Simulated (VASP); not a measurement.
# ZrV3 (Pm-3m) in VASP: further runs

Runs on ZrV3. Level: PBE. Tasks: single point, relaxation of cell and atoms.

Program: VASP 6.6.1. These are calculated values, not measurements. Logs are shortened: lines on timing, memory, paths and dates and some standing lists are left out, and cuts for length are marked.

**1. The cell of the first run**

It takes space group Pm-3m (No. 221, cubic). The conventional cell has a = 4.014 Å, b = 4.014 Å, c = 4.014 Å, α = 90.00°, β = 90.00°, γ = 90.00°. Within 3.7 Å of Zr (site symmetry m-3m) lie 12 V at 2.84 Å. V (site symmetry 4/mmm) has 4 Zr at 2.84 Å and 8 V at 2.84 Å within 3.7 Å.

**2. Single point, PBE**

Input file INCAR:

```
ALGO = Fast
EDIFF = 1E-6
ENCUT = 520
GGA = PE
ISIF = 2
ISMEAR = 0
LASPH = T
LCHARG = T
LELF = T
LREAL = F
LVHAR = T
LWAVE = F
NBANDS = 34
NELM = 60
PREC = Accurate
SIGMA = 0.1
```

Input file KPOINTS:

```
k-points
0
Gamma
  12 12 12
```

Input file POSCAR:

```
ZrV3
1.0
    4.0139748743      0.0000000000      0.0000000000
    0.0000000000      4.0139748743      0.0000000000
    0.0000000000      0.0000000000      4.0139748743
Zr V
1 3
Direct
    0.0000000000      0.0000000000      0.0000000000
    0.0000000000      0.5000000000      0.5000000000
    0.5000000000      0.0000000000      0.5000000000
    0.5000000000      0.5000000000      0.0000000000
```

Potentials or basis: VASP PAW PBE potentials, release 64 (Zr_sv, V_sv).

Started as:

```console
$ cat potpaw_PBE.64/Zr_sv/POTCAR potpaw_PBE.64/V_sv/POTCAR > POTCAR
$ mpirun -np 1 vasp_std > vasp.out
```

OUTCAR:

```text
EDIFF = 1E-6
   ENCUT = 520
   GGA = PE
   ISIF = 2
   ISMEAR = 0
   LASPH = T
   LREAL = F
   NELM = 60
   PREC = Accurate

 ion  position               nearest neighbor table
   1  0.000  0.000  0.000-   2 2.84   3 2.84   4 2.84   2 2.84   3 2.84   2 2.84   4 2.84   2 2.84
                             3 2.84   4 2.84   3 2.84   4 2.84
   2  0.000  0.500  0.500-   1 2.84   3 2.84   4 2.84   1 2.84   4 2.84   1 2.84   3 2.84   1 2.84
                             3 2.84   4 2.84   4 2.84   3 2.84
   3  0.500  0.000  0.500-   1 2.84   2 2.84   4 2.84   1 2.84   4 2.84   2 2.84   4 2.84   4 2.84
                             1 2.84   2 2.84   1 2.84   2 2.84
   4  0.500  0.500  0.000-   1 2.84   2 2.84   3 2.84   2 2.84   3 2.84   1 2.84   3 2.84   3 2.84
                             1 2.84   2 2.84   2 2.84   1 2.84

  LATTYP: Found a simple cubic cell.
 ALAT       =     4.0139748743

  Lattice vectors:

 A1 = (   4.0139748743,   0.0000000000,   0.0000000000)
 A2 = (   0.0000000000,   4.0139748743,   0.0000000000)
 A3 = (   0.0000000000,   0.0000000000,   4.0139748743)

Analysis of symmetry for initial positions (statically):
=====================================================================
 Subroutine PRICEL returns:
 Original cell was already a primitive cell.

 Routine SETGRP: Setting up the symmetry group for a
 simple cubic supercell.

 Subroutine GETGRP returns: Found 48 space group operations
 (whereof 48 operations were pure point group operations)
 out of a pool of 48 trial point group operations.

The static configuration has the point symmetry O_h .

Analysis of symmetry for dynamics (positions and initial velocities):
=====================================================================
 Subroutine PRICEL returns:
 Original cell was already a primitive cell.

 Routine SETGRP: Setting up the symmetry group for a
 simple cubic supercell.

 Subroutine GETGRP returns: Found 48 space group operations
 (whereof 48 operations were pure point group operations)
 out of a pool of 48 trial point group operations.

The dynamic configuration has the point symmetry O_h .

 Subroutine INISYM returns: Found 48 space group operations
 (whereof 48 operations are pure point group operations),
 and found     1 'primitive' translations

----------------------------------------------------------------------------------------

[... 95 lines left out ...]
   NELM   =     60;   NELMIN=  2; NELMDL= -5     # of ELM steps
   EDIFF  = 0.1E-05   stopping-criterion for ELM
   LREAL  =      F    real-space projection
   EDIFFG = 0.1E-04   stopping-criterion for IOM
   NSW    =      0    number of steps for IOM
   IBRION =     -1    ionic relax: 0-MD 1-quasi-New 2-CG
   NFREE  =      0    steps in history (QN), initial steepest desc. (CG)
   ISIF   =      2    stress and relaxation
   ISYM   =      2    0-nonsym 1-usesym 2-fastsym
   POTIM  = 0.5000    time-step for ionic-motion
   TEBEG  =    0.0;   TEEND  =   0.0 temperature during run
   PSTRESS=    0.0 pullay stress
   NELECT =      51.0000    total number of electrons
   NUPDOWN=      -1.0000    fix difference up-down
   EMIN   =  10.00;   EMAX   =-10.00  energy-range for DOS
   EFERMI =   0.00;   METHOD = LEGACY
   ISMEAR =     0;   SIGMA  =   0.10  broadening in eV -4-tet -1-fermi 0-gaus
   EFERMI_NEDOS =   21; number of points for ismear=-14 and -15
   IALGO  =     68    algorithm
   IMIX   =      4    mixing-type and parameters
     AMIX     =   0.40;   BMIX     =  1.00
     AMIX_MAG =   1.60;   BMIX_MAG =  1.00
  volume/ion in A,a.u.               =      16.17       109.11
  Fermi-wavevector in a.u.,A,eV,Ry     =   1.512482  2.858177 31.124716  2.287602
  Thomas-Fermi vector in A             =   2.622400
   LORBIT       =      0    0 simple, 1 ext, 2 COOP (PROOUT), +10 PAW based schemes
   GGA     = PE    functional components
   LHFCALC =     F    Hartree Fock is set to
   AEXX    =    0.0000 exact exchange contribution
   IVDW    =     0    specifies the selected vdW correction
   LEPSILON=     F    determine dielectric tensor
   LRPA    =     F    only Hartree local field effects (RPA)
 non-spin polarized calculation
 RMM-DIIS sequential band-by-band and
 Gauss-broadening in eV      SIGMA  =   0.10
  energy-cutoff  :      520.00
  volume of cell :       64.67
 maximum number of plane-waves:      1777
 NGX is ok and might be reduce to    30

 number of electron      50.9999977 magnetization

 Free energy of the ion-electron system (eV)
  ---------------------------------------------------
  ext. energy  EPLUGINS =         0.00000000
  ---------------------------------------------------
  free energy    TOTEN  =       -34.01642604 eV

  energy without entropy =      -33.97514257  energy(sigma->0) =      -33.99578430

 E-fermi :   9.3554     XC(G=0): -12.1866

 val. band max:        9.3521447483   @ k =   0.5000   0.3333   0.3333
 cond. band min:       9.3561740741   @ k =   0.5000   0.3333   0.2500
 fundamental gap:      0.0040293257
 Fermi energy:         9.3554368423

 k-point     1 :       0.0000    0.0000    0.0000
  band No.  band energies     occupation
      1     -54.7289      2.00000
      2     -54.6398      2.00000
      3     -54.6398      2.00000
      4     -38.5904      2.00000
      5     -28.6992      2.00000
      6     -28.6992      2.00000
[... 877 lines left out ...]
     33      11.1250      0.00000
     34      12.5339      0.00000

 [... further k-points ...]

------------------------ aborting loop because EDIFF is reached ----------------------------------------

  FORCE on cell =-STRESS in cart. coord.  units (eV):
  Direction    XX          YY          ZZ          XY          YZ          ZX
  --------------------------------------------------------------------------------------
  -------------------------------------------------------------------------------------
  Total        0.0529599      0.0529599      0.0529599      0.0000000     -0.0000000      0.0000000
  in kB        1.3120006      1.3120006      1.3120006      0.0000000     -0.0000000      0.0000000
  external PRESSURE =       1.3120006 kB  Pullay stress =       0.0000000 kB

 VOLUME and BASIS-vectors are now :
 -----------------------------------------------------------------------------
  energy-cutoff  :      520.00
  volume of cell :       64.67
      direct lattice vectors                 reciprocal lattice vectors
     4.013974874  0.000000000  0.000000000     0.249129611  0.000000000  0.000000000
     0.000000000  4.013974874  0.000000000     0.000000000  0.249129611  0.000000000
     0.000000000  0.000000000  4.013974874     0.000000000  0.000000000  0.249129611

 POSITION                                       TOTAL-FORCE (eV/Angst)
 -----------------------------------------------------------------------------------
      0.00000      0.00000      0.00000         0.000000      0.000000      0.000000
      0.00000      2.00699      2.00699         0.000000      0.000000      0.000000
      2.00699      0.00000      2.00699         0.000000      0.000000      0.000000
      2.00699      2.00699      0.00000         0.000000      0.000000      0.000000
 -----------------------------------------------------------------------------------
    total drift:                                0.000000      0.000000     -0.000000

  FREE ENERGIE OF THE ION-ELECTRON SYSTEM (eV)
  ---------------------------------------------------
  free  energy   TOTEN  =       -34.0164260399 eV

  energy  without entropy=      -33.9751425687  energy(sigma->0) =      -33.99578430
```

It took 3.3 min on 1 thread of Intel Xeon 6975P-C (Granite Rapids), shared host; peak memory 0.27 GiB.

Results:

- Free energy: -34.0164 eV
- Pressure: 0.1 GPa
- Band gap on the k mesh: zero (an odd number of electrons rules out a gap without spin polarisation)

Levels at points of the mesh, in eV from the Fermi level:
| k point | band 24 | band 25 | band 26 | band 27 | band 28 | band 29 |
| --- | --- | --- | --- | --- | --- | --- |
| (0.00, 0.00, 0.00) | 0.27 | 0.27 | 0.27 | 1.80 | 1.80 | 2.51 |
| (0.50, 0.00, 0.00) | -0.96 | -0.68 | -0.68 | 0.48 | 0.78 | 1.16 |
| (0.50, 0.50, 0.00) | -0.62 | -0.62 | -0.51 | -0.49 | -0.47 | 0.82 |
| (0.50, 0.50, 0.50) | 0.22 | 0.22 | 0.22 | 0.30 | 0.37 | 0.37 |

**3. Relaxation of cell and atoms, PBE**

Input file INCAR:

```
SYSTEM = ZrV3
  PREC = Accurate
  ENCUT = 600
  EDIFF = 1E-7
  ISMEAR = 0
  SIGMA = 0.1
  LREAL = .False.
  LASPH = .True.
  NELM = 80
  ALGO = Fast
  ISIF = 3
  LWAVE = .False.
  LCHARG = .False.
  GGA = PE
  IBRION = 2
  NSW = 100
  EDIFFG = -0.01
```

Input file KPOINTS:

```
Automatic mesh
0
Gamma
  12 12 12
  0 0 0
```

POSCAR is that of step 2.

Potentials or basis: VASP PAW PBE potentials, release 64 (Zr_sv, V_sv).

Started as:

```console
$ cat potpaw_PBE.64/Zr_sv/POTCAR potpaw_PBE.64/V_sv/POTCAR > POTCAR
$ mpirun -np 1 vasp_std > vasp.out
```

Wall time 6.5 min (1 thread of Intel Xeon 6975P-C (Granite Rapids), shared host); peak memory 0.31 GiB.

It converged, with:

| Quantity | Value |
| --- | --- |
| Free energy | -34.0164 eV |
| Relaxed volume | 16.18 Å³/atom |
| Relaxed cell | a = 4.015 Å, b = 4.015 Å, c = 4.015 Å, α = 90.00°, β = 90.00°, γ = 90.00° |
| Space group after relaxing (to 0.1 Å) | Pm-3m (No. 221) |
| Energy gained by relaxing | 0.0 meV/atom |
| Ionic steps | 3 |
| Pressure after relaxing | 0.0 GPa |
| Band gap on the k mesh | zero (an odd number of electrons rules out a gap without spin polarisation) |

Final structure:
```xyz
4
Lattice="4.0150 0.0000 0.0000 0.0000 4.0150 0.0000 0.0000 0.0000 4.0150" Properties=species:S:1:pos:R:3 pbc="T T T"
Zr    0.0000    0.0000    0.0000
V     0.0000    2.0075    2.0075
V     2.0075    0.0000    2.0075
V     2.0075    2.0075    0.0000
```

Levels at points of the mesh, in eV from the Fermi level:
```csv
k point,band 22,band 23,band 24,band 25,band 26,band 27,band 28,band 29,band 30
"(0.00, 0.00, 0.00)",-2.40,-2.40,0.27,0.27,0.27,1.79,1.79,2.52,2.79
"(0.50, 0.00, 0.00)",-1.19,-0.95,-0.95,-0.68,-0.68,0.48,0.78,1.16,1.18
"(0.50, 0.50, 0.00)",-0.91,-0.91,-0.61,-0.61,-0.51,-0.49,-0.47,0.82,0.90
"(0.50, 0.50, 0.50)",-0.02,-0.02,0.22,0.22,0.22,0.30,0.37,0.37,1.25
```
